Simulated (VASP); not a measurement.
Wanted: the native input for a VASP 6.6.1 run.

- Task: relaxation of cell and atoms
- Functional: LDA
- Potentials or basis: VASP PAW LDA potentials, release 64 (Cd, Pd)
- Cutoff: 600 eV
- k mesh: 8 × 8 × 8
- Occupations: fermi-dirac, width 0.05 eV
- Spin: no spin polarisation
- Dipole correction: no
- Further INCAR settings: ALGO = Normal; EDIFF = 1e-07; IBRION = 2; EDIFFG = -0.005; NSW = 100; ISIF = 3

The structure of Cd3Pd lies in POSCAR:

```
Cd3Pd
1.0
    4.3178387378      0.0000000000      0.0000000000
    0.0000000000      4.3178387378      0.0000000000
    0.0000000000      0.0000000000      4.3178387378
Cd Pd
3 1
Direct
    0.0000000000      0.5000000000      0.5000000000
    0.5000000000      0.0000000000      0.5000000000
    0.5000000000      0.5000000000      0.0000000000
    0.0000000000      0.0000000000      0.0000000000
```

The input as run:

INCAR

```
SYSTEM = Cd3Pd
PREC = Accurate
ENCUT = 600
EDIFF = 1E-7
ISMEAR = -1
SIGMA = 0.05
LREAL = .FALSE.
LASPH = .TRUE.
NELM = 60
ALGO = Normal
ISIF = 3
LWAVE = .FALSE.
LCHARG = .FALSE.
GGA = CA
IBRION = 2
NSW = 100
EDIFFG = -0.005
```

KPOINTS

```
regular mesh
0
G
  8 8 8
  0 0 0
```

Potentials or basis: VASP PAW LDA potentials, release 64 (Cd, Pd).

Run with:

```bash
$ cat potpaw_LDA.64/Cd/POTCAR potpaw_LDA.64/Pd/POTCAR > POTCAR
$ mpirun -np 1 vasp_std > vasp.out
```

It gave:

```
Relaxed volume                        : 17.46 Å³/atom
Relaxed cell                          : a = 4.118 Å, b = 4.118 Å, c = 4.118 Å, α = 90.00°, β = 90.00°, γ = 90.00°
Space group after relaxing (to 0.1 Å) : Pm-3m (No. 221)
Energy gained by relaxing             : 110.2 meV/atom
Ionic steps                           : 6
Pressure after relaxing               : 0.0 GPa
Band gap on the k mesh                : zero (bands 23 and 24 overlap by 5.50 eV)
```

Run time: 4.4 min on 1 thread of Intel(R) Xeon(R) Platinum 8175M CPU @ 2.50GHz (Skylake/Cascade Lake) (shared host), peak memory 0.24 GiB.
